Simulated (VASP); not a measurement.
Set up this calculation in VASP 6.6.1, as the native input.

* Task: electric field gradients
* Functional: LDA
* Potentials or basis: VASP PAW LDA potentials, release 64 (Mn_pv, O)
* Cutoff: 520 eV
* k mesh: 16 × 16 × 16
* Occupations: fermi-dirac, width 0.05 eV
* Spin: collinear spin, ferromagnetic start
* Starting moments: [4.0, 0.0] μB
* Dipole correction: no
* Further INCAR settings: ALGO = Normal; EDIFF = 1e-08; NBANDS = 20

The structure of MnO lies in POSCAR:

```
MnO
1.0
    0.0000000000      2.2220000000      2.2442200000
    2.2220000000      0.0000000000      2.2442200000
    2.2220000000      2.2220000000      0.0000000000
Mn O
1 1
Direct
    0.0000000000      0.0000000000      0.0000000000
    0.5000000000      0.5000000000      0.5000000000
```

This cell differs from its parent crystal: zz strain of +1 %.

The input as run:

INCAR

```
PREC = Accurate
ENCUT = 520
EDIFF = 1E-8
ISMEAR = -1
SIGMA = 0.05
LREAL = F
LASPH = T
NELM = 200
ALGO = Normal
ISIF = 2
LWAVE = F
LCHARG = F
ISPIN = 2
MAGMOM = 4 0
LORBIT = 11
LMAXMIX = 4
GGA = CA
LEFG = T
NBANDS = 20
GGA_COMPAT = F
```

KPOINTS

```
Automatic mesh
0
Gamma
  16 16 16
```

Potentials or basis: VASP PAW LDA potentials, release 64 (Mn_pv, O).

Run with:

```bash
$ cat potpaw_LDA.64/Mn_pv/POTCAR potpaw_LDA.64/O/POTCAR > POTCAR
$ mpirun -np 1 vasp_std > vasp.out
```

It gave:

| Quantity | Value |
| --- | --- |
| Pressure | -17.8 GPa |
| Net moment | 4.57 μB per cell |
| Site moments | Mn +4.15; O +0.19 μB |
| Largest electric field gradient by atom | Mn +2.5; O -1.5 V/Å² |
| Valence electrons inside the program's atomic spheres | Mn 11.37; O 4.92 |

Caveat: the cell differs from its parent crystal (zz strain of +1 %); the cell stands under tension; without QUAD_EFG the Cq values of the log hold for a quadrupole moment of 1 mb, not for the nuclei; a cell with one magnetic atom can't hold antiferromagnetic order, which such compounds often take.

Run time: 2.8 min on 1 thread of Intel Xeon 8259CL, on a shared host, peak memory 0.32 GiB.
